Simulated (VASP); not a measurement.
Wanted: the native input for a VASP 6.6.1 run.

```
Task                   : single point
Functional             : PBE
Potentials or basis    : VASP PAW PBE potentials, release 64 (Ta_pv, S)
Cutoff                 : 400 eV
k mesh                 : 11 × 11 × 1
Occupations            : fermi-dirac, width 0.05 eV
Spin                   : no spin polarisation
Dipole correction      : no
Further INCAR settings : ALGO = Normal; EDIFF = 1e-06; NBANDS = 18; NELMDL = -8
```

The structure of TaS2 lies in POSCAR:

```
TaS2
1.0
    3.3500000000      0.0000000000      0.0000000000
   -1.6750000000      2.9011851027      0.0000000000
    0.0000000000      0.0000000000     17.9300000000
Ta S
1 2
Direct
    0.0041220000      0.0003100000      0.5006920000
    0.6660240000      0.3321890000      0.4178150000
    0.3246580000      0.6644960000      0.5803390000
```

The input as run:

INCAR

```
SYSTEM = TaS2
ALGO = Normal
EDIFF = 1E-6
ENCUT = 400
GGA = PE
GGA_COMPAT = .False.
ISIF = 2
ISMEAR = -1
LASPH = .True.
LCHARG = .False.
LREAL = .False.
LWAVE = .False.
NBANDS = 18
NELM = 120
NELMDL = -8
PREC = Accurate
SIGMA = 0.05
```

KPOINTS

```
k-points
0
Gamma
  11 11 1
  0 0 0
```

Potentials or basis: VASP PAW PBE potentials, release 64 (Ta_pv, S).

Command:

```console
$ cat potpaw_PBE.64/Ta_pv/POTCAR potpaw_PBE.64/S/POTCAR > POTCAR
$ mpirun -np 1 vasp_std > vasp.out
```

Results of the run:

- Largest force: 1.911 eV/Å
- Band gap on the k mesh: zero (an odd number of electrons rules out a gap without spin polarisation)

Caveat: there is no dipole correction, which matters where the two faces differ; spin-orbit coupling is left out, which moves the levels of the heavy elements; an odd number of electrons without spin polarisation forces a metal; a magnetic or distorted state may lie lower.

Wall time 3.5 min on 1 thread of Intel Xeon 8481C, on a shared host, peak memory 0.31 GiB.
